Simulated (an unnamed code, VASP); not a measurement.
# Two plane-wave programs on CuO

The input INCAR:

```
SYSTEM = CuO
AGGAC    = 0.0          
ALDAC    = 0.0          
ALGO     = Normal         ! electronic algorithm
EDIFF    = 1E-6           ! SCF threshold, eV
EDIFFG   = -0.01          ! ionic threshold
ENCUT    = 600            ! plane-wave cutoff, eV
GGA      = PE             ! functional
IBRION   = 2              ! ionic algorithm
ISIF     = 3              ! what is computed and relaxed
ISMEAR   = -1             ! smearing method
LASPH    = .True.         ! aspherical terms in the spheres
LCHARG   = .False.        ! write CHGCAR
LREAL    = .False.        ! projectors in reciprocal space
LWAVE    = .False.        ! write WAVECAR
NELM     = 60             ! most SCF steps
NSW      = 60             ! ionic steps
PREC     = Accurate       ! precision mode
SIGMA    = 0.05           ! smearing width, eV
```

KPOINTS

```
k-points
0
Gamma
  10 10 5
  0 0 0
```

The input POSCAR:

```
CuO
1.0
    2.3418500000     -1.7113000000      0.0000000000
    2.3418500000      1.7113000000      0.0000000000
   -0.8500274268      0.0000000000      5.0578693947
Cu O
2 2
Direct
    0.5000000000      0.0000000000      0.5000000000
    0.0000000000      0.5000000000      0.0000000000
    0.4184000000      0.5816000000      0.7500000000
    0.5816000000      0.4184000000      0.2500000000
```

Contents of input.yaml:

```yaml
crystal:
  lattice:
    - [2.34185, -1.7113, 0.0]
    - [2.34185, 1.7113, 0.0]
    - [-0.8500274268, 0.0, 5.0578693947]
  atoms:
    - { symbol: Cu, position: [0.5, 0.0, 0.5] }
    - { symbol: Cu, position: [0.0, 0.5, 0.0] }
    - { symbol: O, position: [0.4184, 0.5816, 0.75] }
    - { symbol: O, position: [0.5816, 0.4184, 0.25] }
hamiltonian:
  xc: { exchange: pbe, correlation: none }
  pseudopotentials: { kind: paw }
kpoints:
  mp_grid: { grid: [10, 10, 5] }
scf:
  occupations: { method: fermi_dirac, width: 0.05 }
output:
  forces: true
  stress: true
relax:
  f_tol: 0.01
  max_steps: 40
  cell: { stress_tol: 0.05 }
```

Alike in both runs: task relaxation of cell and atoms; functional PBE exchange alone; k mesh 10 × 10 × 5; occupations fermi-dirac, width 0.05 eV; no spin polarisation.

```csv
,VASP,unnamed code
version,VASP 6.6.1,unnamed code
potentials or method,"VASP PAW PBE potentials, release 64 (Cu, O)",unnamed-code PAW
plane-wave cutoff (eV),600,420
valence electrons in the cell,34,50
```

```csv
,VASP,unnamed code,unnamed code less VASP
relaxed volume (Å³/atom),12.66,12.77,+0.109
relaxed length of the cell vector where the two differ most in proportion (Å),3.083,3.098,+0.0149
```

VASP's potentials were made for PBE, not for PBE exchange alone. VASP's potentials hold 34 valence electrons a cell and the unnamed code's 50, so a difference there can come from the potentials and not from the codes.

Noted on VASP's run: the volume moved by over 15 %. Noted on the unnamed code's run: the volume moved by over 15 %; the plane-wave basis is chosen anew once the cell has moved, so the energies of steps on either side of that aren't comparable.

How long it took:

|  | VASP | unnamed code |
| --- | --- | --- |
| wall time | not given | 107 s |
| run on | 1 core | 2 threads |
| processor | virtual AMD Turin | Arm Neoverse V1 |
| launch command | `mpirun -np 1 vasp_std > vasp.out` | `dft run input.yaml --threads 2 --pin off --max-ram 5120MiB --backend cpu --events-out ev --progress --plain --runs-dir out` |

Each run was timed once on a shared host, so it is rough. The unnamed code's time covers its whole relaxation, of 21 steps. The unnamed code was a development build.
